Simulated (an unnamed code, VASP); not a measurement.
# AgBr in VASP and in the unnamed code

File INCAR:

```
PREC     = Accurate       # precision mode
ENCUT    = 500            # plane-wave cutoff, eV
EDIFF    = 1E-6           # SCF threshold, eV
ISMEAR   = -1             # smearing method
SIGMA    = 0.05           # smearing width, eV
LREAL    = False          # projectors in reciprocal space
LASPH    = True           # aspherical terms in the spheres
NELM     = 120            # most SCF steps
ALGO     = Normal         # electronic algorithm
ISIF     = 2              # what is computed and relaxed
LWAVE    = False          # write WAVECAR
LCHARG   = False          # write CHGCAR
GGA      = B5             # functional
ALDAX    = 1.0          
AGGAX    = 1.0          
AGGAC    = 1.0          
ALDAC    = 0.0          
NBANDS   = 16             # bands
GGA_COMPAT= False
```

KPOINTS

```
regular mesh
0
Gamma
  8 8 8
```

POSCAR

```
AgBr
1.0
    0.0000000000      2.8891581698      2.8891581698
    2.8891581698      0.0000000000      2.8891581698
    2.8891581698      2.8891581698      0.0000000000
Ag Br
1 1
Direct
    0.0000000000      0.0000000000      0.0000000000
    0.5000000000      0.5000000000      0.5000000000
```

The input input.yaml:

```yaml
crystal:
  lattice:
    - [0.0, 2.8891581698, 2.8891581698]
    - [2.8891581698, 0.0, 2.8891581698]
    - [2.8891581698, 2.8891581698, 0.0]
  atoms:
    - { symbol: Ag, position: [0.0, 0.0, 0.0] }
    - { symbol: Br, position: [0.5, 0.5, 0.5] }
hamiltonian:
  xc: blyp
  pseudopotentials: { kind: paw }
kpoints:
  mp_grid: { grid: [8, 8, 8] }
scf:
  occupations: { method: fermi_dirac, width: 0.05 }
output:
  forces: true
  stress: true
  eigenvalues: true
```

Alike in both runs: task single point; functional BLYP; k mesh 8 × 8 × 8; occupations fermi-dirac, width 0.05 eV; no spin polarisation.

```csv
,VASP,unnamed code
version,VASP 6.6.1,unnamed code
potentials or method,"VASP PAW PBE potentials, release 64 (Ag, Br)",unnamed-code PAW
plane-wave cutoff (eV),500,420
valence electrons in the cell,18,26
```

VASP gave:

| Item | Value |
| --- | --- |
| gap on the k mesh at the Fermi level (eV) | 0.75 |
| least direct gap on the mesh (eV) | 2.58 |
| pressure (GPa) | 5.0 |

Question: What did the unnamed code give for the same quantities?

Answer: gap on the k mesh at the Fermi level (eV): 0.72; least direct gap on the mesh (eV): 2.55; pressure (GPa): 5.0.

VASP's potentials were made for PBE, not for BLYP. VASP's potentials hold 18 valence electrons a cell and the unnamed code's 26, so a difference there can come from the potentials and not from the codes.

Run times:

- unnamed code: 0.91 s of wall time on 2 threads of an Arm Neoverse V1, started by `dft run input.yaml --threads 2 --pin off --max-ram 5120MiB --backend cpu --events-out ev --progress --plain --runs-dir out`.

Each run was timed once on a host shared with other jobs, which can slow it. A run may also have computed things that aren't shown. The unnamed code was a development build. These times show the scale of the cost.
